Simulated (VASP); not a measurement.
Runs of VASP 6.6.1 on Mn3Sb. The structure is that of space group Pm-3m (No. 221), or close to it. The cells are those of the table. 

| task | spin | cell | k mesh | cutoff (eV) | gap on the mesh (eV) | pressure (GPa) | moment (μB) |
| --- | --- | --- | --- | --- | --- | --- | --- |
| relaxation of cell and atoms | collinear | relaxed from a = 4.002 Å, 4 atoms | 6 × 6 × 6 | 600 | none | 0.0 | 6.02 |
| single point | collinear, ferromagnetic start | a = 3.680 Å, 4 atoms | 12 × 12 × 12 | 520 | none | (a) | 5.86 |
| single point | collinear, ferromagnetic start | a = 3.830 Å, 4 atoms | 12 × 12 × 12 | 520 | none | -9.6 | 6.11 |
| single point | collinear | a = 3.758 Å, 4 atoms | 6 × 6 × 6 | 520 | none | (b) | 6.02 |

Alike in all rows: level PBEsol; potentials or basis VASP PAW PBE potentials, release 64 (Mn_pv, Sb); smearing gaussian 0.1 eV.

Q: Estimate the missing entries.

A: (a) 14.6; (b) 0.3.

Caveats: the PAW data sets were made with another functional, which shifts forces and pressure a little; spin-orbit coupling is left out, which moves the levels of the heavy elements; the run started ferromagnetic, and an antiferromagnetic order may lie lower in energy (at least some runs); the cell stands under pressure (at least some runs); the cell stands under tension (at least some runs).

A k mesh can miss the band edges, and the runs leave out spin-orbit coupling on Sb.

A gap of «none» marks levels without a gap at the run's occupations.

Wall time of the runs with 4 atoms in the input: PBEsol single point (3 runs), 92 s to 6.5 min each; PBEsol cell relaxation, 7.9 min. They ran on one MPI rank of Intel Xeon Platinum 8259CL (Skylake/Cascade Lake). Launch command: `mpirun -np 1 vasp_std > vasp.out`. This isn't a like-for-like benchmark. The hosts were shared with other jobs.
